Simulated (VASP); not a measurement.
# TiS2 in VASP: single point with PBE+D4

Aim: the single point of TiS2 with PBE+D4.

Program: VASP 6.6.1. These are calculated values, not measurements. Logs are shortened: lines on timing, memory, paths and dates and some standing lists are left out, and cuts for length are marked.

### 1 The cell of the first run

The cell holds a slab with vacuum, 3 atoms: a = 3.377 Å, b = 3.377 Å, c = 21.060 Å, α = 90.00°, β = 90.00°, γ = 120.00°.

### 2 Single point, PBE+D4

Input file INCAR:

```
SYSTEM = TiS2
  PREC = Accurate
  ENCUT = 400
  EDIFF = 1E-6
  ISMEAR = 0
  SIGMA = 0.04
  LREAL = .False.
  LASPH = .True.
  NELM = 120
  ALGO = Normal
  ISIF = 2
  LWAVE = .False.
  LCHARG = .True.
  LDIPOL = .True.
  IDIPOL = 3
  DIPOL = 0.5 0.5 0.423
  GGA = PE
  IVDW = 13
  LELF = .True.
  LVHAR = .True.
  LVACPOTAV = .True.
  NBANDS = 19
  GGA_COMPAT = .False.
  NELMDL = -8
```

Input file KPOINTS:

```
Automatic mesh
0
Gamma
  12 12 1
  0 0 0
```

Input file POSCAR:

```
TiS2
1.0
    3.3770248139      0.0000000000      0.0000000000
   -1.6885124070      2.9245892781      0.0000000000
    0.0000000000      0.0000000000     21.0600000000
S Ti
2 1
Direct
    0.3333333333      0.6666666667      0.3556661236
    0.6666666667      0.3333333333      0.4912588579
    0.0000000000      0.0000000000      0.4232738893
```

Potentials or basis: VASP PAW PBE potentials, release 64 (S, Ti_sv).

Started as:

```bash
$ cat potpaw_PBE.64/S/POTCAR potpaw_PBE.64/Ti_sv/POTCAR > POTCAR
$ mpirun -np 1 vasp_std > vasp.out
```

OUTCAR:

```text
SYSTEM = TiS2
   PREC = Accurate
   ENCUT = 400
   EDIFF = 1E-6
   ISMEAR = 0
   LREAL = .False.
   LASPH = .True.
   NELM = 120
   ISIF = 2
   GGA = PE
   IVDW = 13
   NELMDL = -8

 ion  position               nearest neighbor table
   1  0.333  0.667  0.356-   3 2.41   3 2.41   3 2.41
   2  0.667  0.333  0.491-   3 2.42   3 2.42   3 2.42
   3  0.000  0.000  0.423-   1 2.41   1 2.41   1 2.41   2 2.42   2 2.42   2 2.42

  LATTYP: Found a hexagonal cell.
 ALAT       =     3.3770248139
 C/A-ratio  =     6.2362585887

  Lattice vectors:

 A1 = (   3.3770248139,   0.0000000000,   0.0000000000)
 A2 = (  -1.6885124070,   2.9245892781,   0.0000000000)
 A3 = (   0.0000000000,   0.0000000000,  21.0600000000)

Analysis of symmetry for initial positions (statically):
=====================================================================
 Subroutine PRICEL returns:
 Original cell was already a primitive cell.

 Routine SETGRP: Setting up the symmetry group for a
 hexagonal supercell.

 Subroutine GETGRP returns: Found  6 space group operations
 (whereof  6 operations were pure point group operations)
 out of a pool of 24 trial point group operations.

The static configuration has the point symmetry C_3v.

Analysis of symmetry for dynamics (positions and initial velocities):
=====================================================================
 Subroutine PRICEL returns:
 Original cell was already a primitive cell.

 Routine SETGRP: Setting up the symmetry group for a
 hexagonal supercell.

 Subroutine GETGRP returns: Found  6 space group operations
 (whereof  6 operations were pure point group operations)
 out of a pool of 24 trial point group operations.

The dynamic configuration has the point symmetry C_3v.

 Subroutine INISYM returns: Found  6 space group operations
 (whereof  6 operations are pure point group operations),
 and found     1 'primitive' translations

----------------------------------------------------------------------------------------

                                     Primitive cell

  volume of cell :     207.9972

  direct lattice vectors                    reciprocal lattice vectors
     3.377024814  0.000000000  0.000000000     0.296118641  0.170964177  0.000000000
    -1.688512407  2.924589278  0.000000000     0.000000000  0.341928355  0.000000000
     0.000000000  0.000000000 21.060000000     0.000000000  0.000000000  0.047483381

  length of vectors
     3.377024814  3.377024814 21.060000000     0.341928355  0.341928355  0.047483381

  position of ions in fractional coordinates (direct lattice)
     0.333333333  0.666666667  0.355666124
     0.666666667  0.333333333  0.491258858
     0.000000000  0.000000000  0.423273889

  ion indices of the primitive-cell ions
   primitive index   ion index
                 1           1
                 2           2
                 3           3

----------------------------------------------------------------------------------------

 KPOINTS: Automatic mesh

Automatic generation of k-mesh.
 Grid dimensions read from file:
 generate k-points for:   12   12    1

 Generating k-lattice:

  Cartesian coordinates                     Fractional coordinates (reciprocal lattice)
     0.024676553  0.014247015  0.000000000     0.083333333 -0.000000000  0.000000000
     0.000000000  0.028494030  0.000000000     0.000000000  0.083333333  0.000000000
     0.000000000  0.000000000  0.047483381     0.000000000  0.000000000  1.000000000

  Length of vectors
     0.028494030  0.028494030  0.047483381

  Shift w.r.t. Gamma in fractional coordinates (k-lattice)
     0.000000000  0.000000000  0.000000000

 Subroutine IBZKPT returns following result:
 ===========================================

 Found     19 irreducible k-points:

 Following reciprocal coordinates:
            Coordinates               Weight
  0.000000  0.000000  0.000000      1.000000
  0.083333  0.000000  0.000000      6.000000
  0.166667  0.000000  0.000000      6.000000
  0.250000  0.000000  0.000000      6.000000
  0.333333 -0.000000  0.000000      6.000000
  0.416667  0.000000  0.000000      6.000000
[... 11 lines left out ...]
  0.333333  0.250000  0.000000     12.000000
  0.333333  0.333333  0.000000      2.000000
   k-points           NKPTS =     19   k-points in BZ     NKDIM =     19   number of bands    NBANDS=     19
   number of dos      NEDOS =    301   number of ions     NIONS =      3
   total plane-waves  NPLWV =  80640
   dimension x,y,z NGX =    24 NGY =   24 NGZ =  140
   dimension x,y,z NGXF=    48 NGYF=   48 NGZF=  280
   ions per type =               2   1
   NGX,Y,Z   is equivalent  to a cutoff of  11.81, 11.81, 11.05 a.u.
   NGXF,Y,Z  is equivalent  to a cutoff of  23.63, 23.63, 22.10 a.u.
 SYSTEM =  TiS2
   PREC   = accura    normal or accurate (medium, high low for compatibility)
   ISTART =      0    job   : 0-new  1-cont  2-samecut
   ICHARG =      2    charge: 1-file 2-atom 10-const
   ISPIN  =      1    spin polarized calculation?
   LNONCOLLINEAR =      F non collinear calculations
   LSORBIT =      F    spin-orbit coupling
   LASPH  =      T    aspherical Exc in radial PAW
   ENCUT  =  400.0 eV  29.40 Ry    5.42 a.u.   5.51  5.51 34.34*2*pi/ulx,y,z
   NELM   =    120;   NELMIN=  2; NELMDL= -8     # of ELM steps
   EDIFF  = 0.1E-05   stopping-criterion for ELM
   LREAL  =      F    real-space projection
   EDIFFG = 0.1E-04   stopping-criterion for IOM
   NSW    =      0    number of steps for IOM
   IBRION =     -1    ionic relax: 0-MD 1-quasi-New 2-CG
   NFREE  =      0    steps in history (QN), initial steepest desc. (CG)
   ISIF   =      2    stress and relaxation
   ISYM   =      2    0-nonsym 1-usesym 2-fastsym
   POTIM  = 0.5000    time-step for ionic-motion
   TEBEG  =    0.0;   TEEND  =   0.0 temperature during run
   PSTRESS=    0.0 pullay stress
   NELECT =      24.0000    total number of electrons
   NUPDOWN=      -1.0000    fix difference up-down
   EMIN   =  10.00;   EMAX   =-10.00  energy-range for DOS
   EFERMI =   0.00;   METHOD = LEGACY
   ISMEAR =     0;   SIGMA  =   0.04  broadening in eV -4-tet -1-fermi 0-gaus
   EFERMI_NEDOS =   21; number of points for ismear=-14 and -15
   IALGO  =     38    algorithm
   IMIX   =      4    mixing-type and parameters
     AMIX     =   0.40;   BMIX     =  1.00
     AMIX_MAG =   1.60;   BMIX_MAG =  1.00
  volume/ion in A,a.u.               =      69.33       467.88
  Fermi-wavevector in a.u.,A,eV,Ry     =   0.797002  1.506115  8.642586  0.635212
  Thomas-Fermi vector in A             =   1.903635
   LORBIT       =      0    0 simple, 1 ext, 2 COOP (PROOUT), +10 PAW based schemes
   GGA     = PE    functional components
   LHFCALC =     F    Hartree Fock is set to
   AEXX    =    0.0000 exact exchange contribution
   IVDW    =    13    specifies the selected vdW correction
   LEPSILON=     F    determine dielectric tensor
   LRPA    =     F    only Hartree local field effects (RPA)
 non-spin polarized calculation
 Gauss-broadening in eV      SIGMA  =   0.04
  energy-cutoff  :      400.00
  volume of cell :      208.00
 maximum number of plane-waves:      3841
 NGX is ok and might be reduce to    24
   NGX = 11   NGY = 11   NGZ = 69

 dipolmoment           0.000000      0.000000     -0.000001 electrons x Angstroem

 number of electron      24.0000008 magnetization

 dipolmoment           0.000000      0.000000      0.001143 electrons x Angstroem

 Free energy of the ion-electron system (eV)
  ---------------------------------------------------
  ext. energy  EPLUGINS =         0.00000000
  ---------------------------------------------------
  free energy    TOTEN  =       -19.94282133 eV

  energy without entropy =      -19.94200807  energy(sigma->0) =      -19.94241470

 E-fermi :  -2.6244     XC(G=0):  -3.2545

 val. band max:       -2.6260294588   @ k =   0.5000   0.0000   0.0000
 cond. band min:      -2.5791525914   @ k =   0.4167   0.0000   0.0000
 fundamental gap:      0.0468768674
 Fermi energy:        -2.6243975932

 k-point     1 :       0.0000    0.0000    0.0000
  band No.  band energies     occupation
      1     -60.2977      2.00000
      2     -36.5360      2.00000
      3     -36.4815      2.00000
      4     -36.4815      2.00000
      5     -16.2726      2.00000
      6     -15.0622      2.00000
[... 11 lines left out ...]
     18       2.5351      0.00000
     19       2.7752      0.00000

 k-point     2 :       0.0833    0.0000    0.0000
  band No.  band energies     occupation
      1     -60.2969      2.00000
      2     -36.5341      2.00000
      3     -36.4912      2.00000
      4     -36.4837      2.00000
      5     -16.1895      2.00000
      6     -15.0336      2.00000
[... 11 lines left out ...]
     18       2.6841      0.00000
     19       2.9005      0.00000

 k-point     3 :       0.1667    0.0000    0.0000
  band No.  band energies     occupation
      1     -60.2943      2.00000
      2     -36.5290      2.00000
      3     -36.5173      2.00000
      4     -36.4897      2.00000
      5     -15.9515      2.00000
      6     -14.9538      2.00000
[... 11 lines left out ...]
     18       3.0709      0.00000
     19       3.2586      0.00000

 k-point     4 :       0.2500    0.0000    0.0000
  band No.  band energies     occupation
      1     -60.2908      2.00000
      2     -36.5531      2.00000
      3     -36.5216      2.00000
      4     -36.4978      2.00000
      5     -15.5967      2.00000
      6     -14.8400      2.00000
[... 297 lines left out ...]
     18       4.7825      0.00000
     19       5.0292      0.00000

 k-point    18 :       0.3333    0.2500    0.0000
  band No.  band energies     occupation
      1     -60.2826      2.00000
      2     -36.5973      2.00000
      3     -36.5562      2.00000
      4     -36.5049      2.00000
      5     -14.5835      2.00000
      6     -14.5254      2.00000
[... 11 lines left out ...]
     18       4.9354      0.00000
     19       5.1845      0.00000

 k-point    19 :       0.3333    0.3333    0.0000
  band No.  band energies     occupation
      1     -60.2822      2.00000
      2     -36.5798      2.00000
      3     -36.5795      2.00000
      4     -36.5039      2.00000
      5     -14.5244      2.00000
      6     -14.4999      2.00000
[... 11 lines left out ...]
     18       5.0086      0.00000
     19       5.6459      0.00000

------------------------ aborting loop because EDIFF is reached ----------------------------------------

  DFT-D4 for vdW energy calculation

  Edisp (eV):   -0.67695

  FORCE on cell =-STRESS in cart. coord.  units (eV):
  Direction    XX          YY          ZZ          XY          YZ          ZX
  --------------------------------------------------------------------------------------
  -------------------------------------------------------------------------------------
  Total      -0.03245    -0.03245    -0.07810     0.00000    -0.00000     0.00000
  in kB      -0.24996    -0.24996    -0.60157     0.00000    -0.00000     0.00000
  external pressure =       -0.37 kB  Pullay stress =        0.00 kB

 VOLUME and BASIS-vectors are now :
 -----------------------------------------------------------------------------
  energy-cutoff  :      400.00
  volume of cell :      208.00
      direct lattice vectors                 reciprocal lattice vectors
     3.377024814  0.000000000  0.000000000     0.296118641  0.170964177  0.000000000
    -1.688512407  2.924589278  0.000000000     0.000000000  0.341928355  0.000000000
     0.000000000  0.000000000 21.060000000     0.000000000  0.000000000  0.047483381

 POSITION                                       TOTAL-FORCE (eV/Angst)
 -----------------------------------------------------------------------------------
     -0.00000      1.94973      7.49033         0.000000      0.000000     -0.033607
      1.68851      0.97486     10.34591        -0.000000      0.000000     -0.025086
      0.00000      0.00000      8.91415        -0.000000      0.000000      0.058693
 -----------------------------------------------------------------------------------
    total drift:                                0.000000      0.000000      0.000074

  FREE ENERGIE OF THE ION-ELECTRON SYSTEM (eV)
  ---------------------------------------------------
  free  energy   TOTEN  =       -20.6197741248 eV

  energy  without entropy=      -20.6189608665  energy(sigma->0) =      -20.61936750

 vacuum level on the upper side and lower side of the slab         3.092         3.071
```

Wall time 87 s (1 thread of Intel Xeon 8481C, shared host); peak memory 0.28 GiB.

Results:

| Item | Value |
| --- | --- |
| Free energy | -20.6198 eV |
| Largest force | 0.059 eV/Å |
| Band gap on the k mesh | zero (bands 12 and 13 overlap by 0.05 eV) |
| Dispersion energy per atom | -0.226 eV |

Forces in eV/Å, atoms in the order of the input:
```
S    0.000  0.000 -0.034
S    0.000  0.000 -0.025
Ti   0.000  0.000  0.059
```

Levels at points of the mesh, in eV from the Fermi level:
| k point | band 10 | band 11 | band 12 | band 13 | band 14 | band 15 |
| --- | --- | --- | --- | --- | --- | --- |
| (0.00, 0.00, 0.00) | -1.52 | 0.05 | 0.05 | 0.45 | 0.45 | 1.03 |
| (0.50, 0.00, 0.00) | -2.76 | -2.01 | -1.38 | 0.00 | 1.53 | 1.94 |

The gap in the log of VASP goes by the Fermi energy; the results here count the filled bands.